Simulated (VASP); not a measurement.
Set up this calculation in VASP 6.6.1, as the native input.

```yaml
Task: single point
Functional: PBE
Potentials_or_basis: VASP PAW PBE potentials, release 64 (Ag, Se, Rb_sv)
Cutoff: 520 eV
k_mesh: 4 × 4 × 3
Occupations: fermi-dirac, width 0.1 eV
Spin: no spin polarisation
Dipole_correction: no
Further_INCAR_settings: ALGO = Fast; EDIFF = 1e-06; NBANDS = 66
```

The structure of RbAg3Se2 lies in POSCAR:

```
RbAg3Se2
1.0
   -0.0000001343      4.4544010372     -0.0000000596
    8.3897933532     -2.2272002662     -0.0363403991
    3.6523435425     -0.0000000013     -8.3342436714
Ag Se Rb
6 4 2
Direct
    0.0572565285      0.1145130570      0.5977394301
    0.9427434715      0.8854869430      0.4022605699
    0.5912825139      0.1825650278      0.3599721208
    0.4087174861      0.8174349722      0.6400278792
    0.6877630403      0.3755260806      0.5658534690
    0.3122369597      0.6244739194      0.4341465310
    0.5180996367      0.0361992734      0.7809581479
    0.4819003633      0.9638007266      0.2190418521
    0.1981731838      0.3963463676      0.3036752521
    0.8018268162      0.6036536324      0.6963247479
    0.1366392230      0.2732784460      0.9506262134
    0.8633607770      0.7267215540      0.0493737866
```

One way to write it, as run:

INCAR

```
SYSTEM = RbAg3Se2
PREC = Accurate
ENCUT = 520
EDIFF = 1E-6
ISMEAR = -1
SIGMA = 0.1
LREAL = .FALSE.
LASPH = .TRUE.
NELM = 100
ALGO = Fast
ISIF = 2
LWAVE = .FALSE.
LCHARG = .FALSE.
GGA = PE
NBANDS = 66
```

KPOINTS

```
regular mesh
0
G
  4 4 3
  0 0 0
```

Potentials or basis: VASP PAW PBE potentials, release 64 (Ag, Se, Rb_sv).

The run is started by

```console
$ cat potpaw_PBE.64/Ag/POTCAR potpaw_PBE.64/Se/POTCAR potpaw_PBE.64/Rb_sv/POTCAR > POTCAR
$ mpirun -np 1 vasp_std > vasp.out
```

It gave:

```json
{"Pressure": "0.0 GPa", "Largest force": "0.020 eV/Å"}
```

Caveat: the k points lie up to 0.37 Å⁻¹ apart.

Wall time 10 min on 1 thread of Intel(R) Xeon(R) Platinum 8559C (Emerald Rapids) (shared host), peak memory 0.6 GiB.
